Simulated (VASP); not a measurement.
# MnS (Fm-3m) in VASP: notebook, part 2 of 2

VASP 6.6.1.

### Step 3. Single point, PBE

File INCAR:

```
PREC     = Accurate       # precision mode
ENCUT    = 520            # plane-wave cutoff, eV
EDIFF    = 1E-6           # SCF threshold, eV
ISMEAR   = -1             # smearing method
SIGMA    = 0.05           # smearing width, eV
LREAL    = False          # projectors in reciprocal space
LASPH    = True           # aspherical terms in the spheres
NELM     = 80             # most SCF steps
ALGO     = Normal         # electronic algorithm
ISIF     = 2              # what is computed and relaxed
LWAVE    = False          # write WAVECAR
LCHARG   = False          # write CHGCAR
GGA      = PE             # functional
NBANDS   = 16             # bands
```

File KPOINTS:

```
Automatic mesh
0
Gamma
  7 7 7
```

File POSCAR:

```
MnS
1.0
    0.0000000000      2.6200000000      2.6200000000
    2.6200000000      0.0000000000      2.6200000000
    2.6200000000      2.6200000000      0.0000000000
Mn S
1 1
Direct
    0.0000000000      0.0000000000      0.0000000000
    0.5000000000      0.5000000000      0.5000000000
```

Potentials or basis: VASP PAW PBE potentials, release 64 (Mn_pv, S).

The run is started by

```console
$ cat potpaw_PBE.64/Mn_pv/POTCAR potpaw_PBE.64/S/POTCAR > POTCAR
$ mpirun -np 1 vasp_std > vasp.out
```

OUTCAR:

```text
PREC = Accurate
   ENCUT = 520
   EDIFF = 1E-6
   ISMEAR = -1
   LREAL = False
   LASPH = True
   NELM = 80
   ISIF = 2
   GGA = PE

 ion  position               nearest neighbor table
   1  0.000  0.000  0.000-   2 2.62   2 2.62   2 2.62   2 2.62   2 2.62   2 2.62
   2  0.500  0.500  0.500-   1 2.62   1 2.62   1 2.62   1 2.62   1 2.62   1 2.62

  LATTYP: Found a face centered cubic cell.
 ALAT       =     5.2400000000

  Lattice vectors:

 A1 = (   0.0000000000,   2.6200000000,   2.6200000000)
 A2 = (   2.6200000000,   0.0000000000,   2.6200000000)
 A3 = (   2.6200000000,   2.6200000000,   0.0000000000)

Analysis of symmetry for initial positions (statically):
=====================================================================
 Subroutine PRICEL returns:
 Original cell was already a primitive cell.

 Routine SETGRP: Setting up the symmetry group for a
 face centered cubic supercell.

 Subroutine GETGRP returns: Found 48 space group operations
 (whereof 48 operations were pure point group operations)
 out of a pool of 48 trial point group operations.

The static configuration has the point symmetry O_h .

Analysis of symmetry for dynamics (positions and initial velocities):
=====================================================================
 Subroutine PRICEL returns:
 Original cell was already a primitive cell.

 Routine SETGRP: Setting up the symmetry group for a
 face centered cubic supercell.

 Subroutine GETGRP returns: Found 48 space group operations
 (whereof 48 operations were pure point group operations)
 out of a pool of 48 trial point group operations.

The dynamic configuration has the point symmetry O_h .

 Subroutine INISYM returns: Found 48 space group operations
 (whereof 48 operations are pure point group operations),
 and found     1 'primitive' translations
[... 103 lines left out ...]
   EMIN   =  10.00;   EMAX   =-10.00  energy-range for DOS
   EFERMI =   0.00;   METHOD = LEGACY
   ISMEAR =    -1;   SIGMA  =   0.05  broadening in eV -4-tet -1-fermi 0-gaus
   EFERMI_NEDOS =   21; number of points for ismear=-14 and -15
   IALGO  =     38    algorithm
   IMIX   =      4    mixing-type and parameters
     AMIX     =   0.40;   BMIX     =  1.00
     AMIX_MAG =   1.60;   BMIX_MAG =  1.00
  volume/ion in A,a.u.               =      17.98       121.37
  Fermi-wavevector in a.u.,A,eV,Ry     =   1.323370  2.500807 23.828008  1.751309
  Thomas-Fermi vector in A             =   2.452983
   LORBIT       =      0    0 simple, 1 ext, 2 COOP (PROOUT), +10 PAW based schemes
   GGA     = PE    functional components
   LHFCALC =     F    Hartree Fock is set to
   AEXX    =    0.0000 exact exchange contribution
   IVDW    =     0    specifies the selected vdW correction
   LEPSILON=     F    determine dielectric tensor
   LRPA    =     F    only Hartree local field effects (RPA)
 non-spin polarized calculation
  energy-cutoff  :      520.00
  volume of cell :       35.97
 maximum number of plane-waves:       984
   NGX = 13   NGY = 13   NGZ = 13

 number of electron      18.9999984 magnetization

 Free energy of the ion-electron system (eV)
  ---------------------------------------------------
  ext. energy  EPLUGINS =         0.00000000
  ---------------------------------------------------
  free energy    TOTEN  =       -11.83360617 eV

  energy without entropy =      -11.74871105  energy(sigma->0) =      -11.79115861

 E-fermi :   5.8443     XC(G=0): -10.6409

 val. band max:        5.8205611769   @ k =  -0.2857   0.1429   0.0000
 cond. band min:       5.8469090977   @ k =  -0.4286   0.4286   0.0000
 fundamental gap:      0.0263479208
 Fermi energy:         5.8442861387

 k-point     1 :       0.0000    0.0000    0.0000
  band No.  band energies     occupation
      1     -41.9365      2.00000
      2     -41.9365      2.00000
      3     -41.9365      2.00000
      4      -8.3224      2.00000
      5       4.2141      2.00000
      6       4.2141      2.00000
[... 357 lines left out ...]
      3     -41.9395      2.00000
      4      -6.9415      2.00000
      5       1.0738      2.00000
      6       1.1402      2.00000
[... 8 lines left out ...]
     15      14.0172      0.00000
     16      14.2822      0.00000

------------------------ aborting loop because EDIFF is reached ----------------------------------------

  FORCE on cell =-STRESS in cart. coord.  units (eV):
  Direction    XX          YY          ZZ          XY          YZ          ZX
  --------------------------------------------------------------------------------------
  -------------------------------------------------------------------------------------
  Total       -5.2819876     -5.2819876     -5.2819876      0.0000000      0.0000000     -0.0000000
  in kB     -235.2740821   -235.2740821   -235.2740821      0.0000000      0.0000000     -0.0000000
  external PRESSURE =    -235.2740821 kB  Pullay stress =       0.0000000 kB

 VOLUME and BASIS-vectors are now :
 -----------------------------------------------------------------------------
  energy-cutoff  :      520.00
  volume of cell :       35.97
      direct lattice vectors                 reciprocal lattice vectors
     0.000000000  2.620000000  2.620000000    -0.190839695  0.190839695  0.190839695
     2.620000000  0.000000000  2.620000000     0.190839695 -0.190839695  0.190839695
     2.620000000  2.620000000  0.000000000     0.190839695  0.190839695 -0.190839695

 POSITION                                       TOTAL-FORCE (eV/Angst)
 -----------------------------------------------------------------------------------
      0.00000      0.00000      0.00000         0.000000      0.000000      0.000000
      2.62000      2.62000      2.62000        -0.000000     -0.000000     -0.000000
 -----------------------------------------------------------------------------------
    total drift:                               -0.000000      0.000000      0.000000

  FREE ENERGIE OF THE ION-ELECTRON SYSTEM (eV)
  ---------------------------------------------------
  free  energy   TOTEN  =       -11.8336061669 eV

  energy  without entropy=      -11.7487110472  energy(sigma->0) =      -11.79115861
```

Wall time 16 s (1 thread of AMD EPYC 9R14 (Zen 4), shared host); peak memory 0.12 GiB.

Results:

| Property | Result |
| --- | --- |
| Free energy | -11.8336 eV |
| Pressure | -23.5 GPa |
| Band gap on the k mesh | zero (an odd number of electrons rules out a gap without spin polarisation) |

Levels at points of the mesh, in eV from the Fermi level:
| k point | band 6 | band 7 | band 8 | band 9 | band 10 | band 11 | band 12 | band 13 |
| --- | --- | --- | --- | --- | --- | --- | --- | --- |
| (0.00, 0.00, 0.00) | -1.63 | -1.63 | -0.83 | -0.83 | -0.83 | -0.75 | -0.75 | 2.48 |

Caveat: the cell stands under tension; the run has no spin polarisation; semilocal functionals often make such compounds metallic where correlation or magnetic order opens a gap, which also shifts bond lengths. With open d or f shells a metallic result of PBE can be an artefact of self-interaction; +U or a hybrid may open a gap.
